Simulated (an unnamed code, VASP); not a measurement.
**BiBrO: VASP beside the unnamed code**

INCAR

```
SYSTEM = BiBrO
PREC     = Accurate       ! precision mode
ENCUT    = 520            ! plane-wave cutoff, eV
EDIFF    = 1E-6           ! SCF threshold, eV
ISMEAR   = 0              ! smearing method
SIGMA    = 0.05           ! smearing width, eV
LREAL    = .False.        ! projectors in reciprocal space
LASPH    = .True.         ! aspherical terms in the spheres
NELM     = 80             ! most SCF steps
ALGO     = Normal         ! electronic algorithm
ISIF     = 2              ! what is computed and relaxed
LWAVE    = .False.        ! write WAVECAR
LCHARG   = .False.        ! write CHGCAR
NBANDS   = 37             ! bands
```

Contents of KPOINTS:

```
Automatic mesh
0
Gamma
  8 8 4
  0 0 0
```

Contents of POSCAR:

```
BiBrO
1.0
    4.0120000000      0.0000000000      0.0000000000
    0.0000000000      4.0120000000      0.0000000000
    0.0000000000      0.0000000000      8.1496000000
Bi Br O
2 2 2
Direct
    0.0000000000      0.5000000000      0.1575579020
    0.5000000000      0.0000000000      0.8424420980
    0.0000000000      0.5000000000      0.6517216503
    0.5000000000      0.0000000000      0.3482783497
    0.0000000000      0.0000000000      0.0000000000
    0.5000000000      0.5000000000      0.0000000000
```

Input for the unnamed code:

```yaml
crystal:
  lattice:
    - [4.012, 0.0, 0.0]
    - [0.0, 4.012, 0.0]
    - [0.0, 0.0, 8.1496]
  atoms:
    - { symbol: Bi, position: [0.0, 0.5, 0.157557902] }
    - { symbol: Bi, position: [0.5, 0.0, 0.842442098] }
    - { symbol: Br, position: [0.0, 0.5, 0.6517216503] }
    - { symbol: Br, position: [0.5, 0.0, 0.3482783497] }
    - { symbol: O, position: [0.0, 0.0, 0.0] }
    - { symbol: O, position: [0.5, 0.5, 0.0] }
basis:
  ecutwfc: 520.0
kpoints:
  mp_grid: { grid: [8, 8, 4] }
hamiltonian:
  xc: lda
  pseudopotentials: { kind: paw }
scf:
  occupations: { method: gaussian, width: 0.05 }
output:
  forces: true
  stress: true
  eigenvalues: true
```

Alike in both runs: task single point; functional LDA; k mesh 8 × 8 × 4; occupations gaussian, width 0.05 eV; no spin polarisation.

|  | VASP | unnamed code |
| --- | --- | --- |
| version | VASP 6.6.1 | unnamed code |
| potentials or method | VASP PAW LDA potentials, release 64 (Bi_d, Br, O) | scalar-relativistic, plane waves, PAW |
| plane-wave cutoff (eV) | 520 | 520 |
| valence electrons in the cell | 56 | 56 |

```tsv
	VASP	unnamed code	unnamed code less VASP
gap on the k mesh at the Fermi level (eV)	1.99	2.00	+0.011
least direct gap on the mesh (eV)	2.12	2.12	+0.004
pressure (GPa)	-7.6	-7.8	-0.19
traceless stress, the component that is largest in VASP (GPa)	1.17	1.21	+0.034
rms of the force components (eV/Å)	0.331	0.351	+0.0205
```

LDA's correlation is that of Perdew and Zunger in VASP and of Perdew and Wang (1992) in the unnamed code. Atom by atom the forces differ by 0.021 eV/Å (rms over components).

Neither program's run includes spin-orbit coupling.

Run times:

- unnamed code: 14 s of wall time on 2 threads of an Arm Neoverse N1, started by `dft run input.yaml --threads 2 --pin off --max-ram 4096MiB --backend cpu --events-out ev --progress --plain --runs-dir out`.

Each run was timed once on a host shared with other jobs, which can slow it. A time includes anything else that the run computed. The unnamed code was a development build.
